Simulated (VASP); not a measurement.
Here is a VASP 6.6.1 calculation.

The input INCAR:

```
SYSTEM = WCl
PREC = Accurate
ENCUT = 500
EDIFF = 1E-6
ISMEAR = 0
SIGMA = 0.2
LREAL = .False.
LASPH = .True.
NELM = 120
ALGO = Normal
ISIF = 2
LWAVE = .False.
LCHARG = .False.
GGA = PE
NBANDS = 52
GGA_COMPAT = .False.
```

Contents of KPOINTS:

```
regular mesh
0
Gamma
  3 3 3
  0 0 0
```

Contents of POSCAR:

```
WCl
1.0
    5.0991373369      0.0000000000      0.0000000000
    0.0000000000      5.0991373369      0.0000000000
    0.0000000000      0.0000000000      5.0991373369
W Cl
4 4
Direct
    0.9066118912      0.5933881088      0.4066118912
    0.5933881088      0.4066118912      0.9066118912
    0.4066118912      0.9066118912      0.5933881088
    0.0933881088      0.0933881088      0.0933881088
    0.1865771898      0.3134228102      0.6865771898
    0.3134228102      0.6865771898      0.1865771898
    0.6865771898      0.1865771898      0.3134228102
    0.8134228102      0.8134228102      0.8134228102
```

Potentials or basis: VASP PAW PBE potentials, release 64 (W_sv, Cl).

Run with:

```console
$ cat potpaw_PBE.64/W_sv/POTCAR potpaw_PBE.64/Cl/POTCAR > POTCAR
$ mpirun -np 1 vasp_std > vasp.out
```

Problem. Predict the pressure.

Solution. 0.1 GPa.

Problem. What does it give for the band gap on the k mesh?

Solution. Zero (bands 42 and 43 overlap by 0.58 eV).

Problem. Estimate the largest force.

Solution. 0.093 eV/Å.

Forces in eV/Å, atoms in the order of the input:
```
W   -0.054  0.054 -0.054
W    0.054 -0.054 -0.054
W   -0.054 -0.054  0.054
W    0.054  0.054  0.054
Cl   0.002 -0.002  0.002
Cl  -0.002  0.002  0.002
Cl   0.002  0.002 -0.002
Cl  -0.002 -0.002 -0.002
```

Caveat: the k points lie up to 0.41 Å⁻¹ apart, too coarse for converged energies and pressures of a metal; spin-orbit coupling is left out, which moves the levels of the heavy elements.

The PBE single point behind this (8 atoms in its input) took 32 s on one MPI rank of Intel Xeon (Emerald Rapids). The host was shared with other jobs, which can slow a run.
